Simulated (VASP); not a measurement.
# PbSeS in VASP: further runs, part 2 of 2

VASP 6.6.1.

### Step 3. Single point, r2SCAN

The input, POSCAR:

```
PbSeS
1.0
    3.8939893294      0.0000000000      0.0000000000
   -1.9469946647      3.3722936813      0.0000000000
    0.0000000000      0.0000000000     30.1315814032
Pb S Se
1 1 1
Direct
    0.0000000000      0.0000000000      0.3004201346
    0.3333333333      0.6666666667      0.3505144893
    0.6666666667      0.3333333333      0.2451351721
```

The input, INCAR.step1:

```
SYSTEM = PbSeS
PREC = Accurate ; ENCUT = 520
ISMEAR = 0 ; SIGMA = 0.01
LREAL = .FALSE. ; LASPH = .TRUE.
NELM = 100 ; LDIPOL = .TRUE.
IDIPOL = 3 ; DIPOL = 0.5 0.5 0.299
NBANDS = 20 ; GGA = PE
ALGO = Normal ; EDIFF = 1E-4
LWAVE = .TRUE. ; LCHARG = .FALSE.
```

The input, INCAR.step2:

```
SYSTEM = PbSeS
PREC = Accurate ; ENCUT = 520
EDIFF = 1E-6 ; ISMEAR = 0
SIGMA = 0.01 ; LREAL = .FALSE.
LASPH = .TRUE. ; NELM = 100
ALGO = Normal ; ISIF = 2
LWAVE = .FALSE. ; LCHARG = .FALSE.
LDIPOL = .TRUE. ; IDIPOL = 3
DIPOL = 0.5 0.5 0.299 ; METAGGA = R2SCAN
LMIXTAU = .TRUE. ; NBANDS = 20
ISTART = 1
```

The input, KPOINTS:

```
Automatic mesh
0
G
  12 12 1
  0 0 0
```

Potentials or basis: VASP PAW PBE potentials, release 64 (Pb_d, S, Se).

On the command line:

```
$ cat potpaw_PBE.64/Pb_d/POTCAR potpaw_PBE.64/S/POTCAR potpaw_PBE.64/Se/POTCAR > POTCAR
$ cp INCAR.step1 INCAR
$ mpirun -np 1 vasp_std > vasp.out
$ cp INCAR.step2 INCAR
$ mpirun -np 1 vasp_std > vasp.out
```

OUTCAR:

```text
SYSTEM = PbSeS
   PREC = Accurate
   ENCUT = 520
   EDIFF = 1E-6
   ISMEAR = 0
   LREAL = .FALSE.
   LASPH = .TRUE.
   NELM = 100
   ISIF = 2
   METAGGA = R2SCAN
   ISTART = 1

 ion  position               nearest neighbor table
   1  0.000  0.000  0.300-   2 2.71   2 2.71   2 2.71   3 2.80   3 2.80   3 2.80
   2  0.333  0.667  0.351-   1 2.71   1 2.71   1 2.71
   3  0.667  0.333  0.245-   1 2.80   1 2.80   1 2.80

  LATTYP: Found a hexagonal cell.
 ALAT       =     3.8939893294
 C/A-ratio  =     7.7379722578

  Lattice vectors:

 A1 = (   3.8939893294,   0.0000000000,   0.0000000000)
 A2 = (  -1.9469946647,   3.3722936813,   0.0000000000)
 A3 = (   0.0000000000,   0.0000000000,  30.1315814032)

Analysis of symmetry for initial positions (statically):
=====================================================================
 Subroutine PRICEL returns:
 Original cell was already a primitive cell.

 Routine SETGRP: Setting up the symmetry group for a
 hexagonal supercell.

 Subroutine GETGRP returns: Found  6 space group operations
 (whereof  6 operations were pure point group operations)
 out of a pool of 24 trial point group operations.

The static configuration has the point symmetry C_3v.

Analysis of symmetry for dynamics (positions and initial velocities):
=====================================================================
 Subroutine PRICEL returns:
 Original cell was already a primitive cell.

 Routine SETGRP: Setting up the symmetry group for a
 hexagonal supercell.

 Subroutine GETGRP returns: Found  6 space group operations
 (whereof  6 operations were pure point group operations)
 out of a pool of 24 trial point group operations.

The dynamic configuration has the point symmetry C_3v.

 Subroutine INISYM returns: Found  6 space group operations
 (whereof  6 operations are pure point group operations),
 and found     1 'primitive' translations

----------------------------------------------------------------------------------------

[... 112 lines left out ...]
   LORBIT       =      0    0 simple, 1 ext, 2 COOP (PROOUT), +10 PAW based schemes
   METAGGA = R2SCAN    functional components
   LHFCALC =     F    Hartree Fock is set to
   AEXX    =    0.0000 exact exchange contribution
   IVDW    =     0    specifies the selected vdW correction
   LEPSILON=     F    determine dielectric tensor
   LRPA    =     F    only Hartree local field effects (RPA)
 non-spin polarized calculation
 Gauss-broadening in eV      SIGMA  =   0.01
  energy-cutoff  :      520.00
  volume of cell :      395.68
 maximum number of plane-waves:     10715
 NGX is ok and might be reduce to    30
   NGX = 15   NGY = 15   NGZ =113

 number of electron      25.9999996 magnetization

 dipolmoment           0.000000      0.000000      0.024098 electrons x Angstroem

 Free energy of the ion-electron system (eV)
  ---------------------------------------------------
  ext. energy  EPLUGINS =         0.00000000
  ---------------------------------------------------
  free energy    TOTEN  =       -78.75578034 eV

  energy without entropy =      -78.75578034  energy(sigma->0) =      -78.75578034

 E-fermi :  -4.4443     XC(G=0):  -2.1996

 val. band max:       -4.5247461155   @ k =   0.0000   0.0000   0.0000
 cond. band min:      -4.0756998522   @ k =   0.5000  -0.0000   0.0000
 fundamental gap:      0.4490462633
 Fermi energy:        -4.4443137236

 k-point     1 :       0.0000    0.0000    0.0000
  band No.  band energies     occupation
      1     -21.5103      2.00000
      2     -21.5103      2.00000
      3     -21.4357      2.00000
      4     -21.3932      2.00000
      5     -21.3932      2.00000
      6     -18.4195      2.00000
[... 426 lines left out ...]
     19       4.6249      0.00000
     20       4.8881      0.00000

------------------------ aborting loop because EDIFF is reached ----------------------------------------

 vacuum level on the upper side and lower side of the slab       (xc-potential included)         0.156        -0.171

  FORCE on cell =-STRESS in cart. coord.  units (eV):
  Direction    XX          YY          ZZ          XY          YZ          ZX
  --------------------------------------------------------------------------------------
  -------------------------------------------------------------------------------------
  Total        0.0173608      0.0173608      0.0175270      0.0000000      0.0000000      0.0000000
  in kB        0.0702974      0.0702974      0.0709701      0.0000000      0.0000000      0.0000000
  external PRESSURE =       0.0705217 kB  Pullay stress =       0.0000000 kB

 VOLUME and BASIS-vectors are now :
 -----------------------------------------------------------------------------
  energy-cutoff  :      520.00
  volume of cell :      395.68
      direct lattice vectors                 reciprocal lattice vectors
     3.893989329  0.000000000  0.000000000     0.256806045  0.148267039  0.000000000
    -1.946994665  3.372293681  0.000000000     0.000000000  0.296534079  0.000000000
     0.000000000  0.000000000 30.131581403     0.000000000  0.000000000  0.033187770

 POSITION                                       TOTAL-FORCE (eV/Angst)
 -----------------------------------------------------------------------------------
      0.00000      0.00000      9.05213        -0.000000      0.000000      0.005797
     -0.00000      2.24820     10.56156        -0.000000      0.000000      0.009628
      1.94699      1.12410      7.38631         0.000000     -0.000000     -0.015425
 -----------------------------------------------------------------------------------
    total drift:                               -0.000001     -0.000000      0.000803

  FREE ENERGIE OF THE ION-ELECTRON SYSTEM (eV)
  ---------------------------------------------------
  free  energy   TOTEN  =       -78.7557803420 eV

  energy  without entropy=      -78.7557803420  energy(sigma->0) =      -78.75578034

 vacuum level on the upper side and lower side of the slab         2.159         1.827
```

OSZICAR.step1:

```text
N       E                     dE             d eps       ncg     rms          rms(c)
DAV:   1     0.219572315838E+03    0.21957E+03   -0.93560E+03   848   0.931E+02
DAV:   2     0.144945318237E+02   -0.20508E+03   -0.20086E+03  1064   0.242E+02
DAV:   3    -0.106032051031E+02   -0.25098E+02   -0.24893E+02   984   0.982E+01
DAV:   4    -0.114656745478E+02   -0.86247E+00   -0.86145E+00  1036   0.264E+01
DAV:   5    -0.114865839668E+02   -0.20909E-01   -0.20909E-01  1136   0.387E+00    0.538E+00
DAV:   6    -0.111036065368E+02    0.38298E+00   -0.12701E+00  1208   0.113E+01    0.390E+00
DAV:   7    -0.111025735881E+02    0.10329E-02   -0.68708E-01   884   0.423E+00    0.155E+00
DAV:   8    -0.110915322117E+02    0.11041E-01   -0.42611E-01   924   0.272E+00    0.484E-01
DAV:   9    -0.110858869394E+02    0.56453E-02   -0.56897E-02   944   0.135E+00    0.259E-01
DAV:  10    -0.110862210840E+02   -0.33414E-03   -0.61061E-03   888   0.474E-01    0.146E-01
DAV:  11    -0.110862708460E+02   -0.49762E-04   -0.74554E-04  1112   0.184E-01
   1 F= -.11086271E+02 E0= -.11086271E+02  d E =-.342411E-14
```

Run time: 27 min. Hardware: 1 thread of Intel Xeon Platinum 8259CL at 2.50GHz (Skylake/Cascade Lake), shared host; peak memory 0.61 GiB.

What came out:

- Free energy: -78.7558 eV
- Largest force: 0.015 eV/Å
- Band gap on the k mesh: 0.45 eV, indirect (least direct gap 0.78 eV)

Forces on the atoms (eV/Å):
```
Pb   0.000  0.000  0.006
S    0.000  0.000  0.010
Se   0.000  0.000 -0.015
```

Levels at points of the mesh, in eV from the valence-band top:
```csv
k point,band 10,band 11,band 12,band 13,band 14,band 15,band 16,band 17
"(0.00, 0.00, 0.00)",-0.88,-0.88,0.00,0.00,1.01,3.70,5.28,5.28
"(0.50, 0.00, 0.00)",-2.26,-2.19,-0.64,-0.33,0.45,4.61,6.14,6.33
```

Caveat: the PAW data sets were made with another functional, which shifts forces and pressure a little; spin-orbit coupling is left out, which moves the levels of the heavy elements.
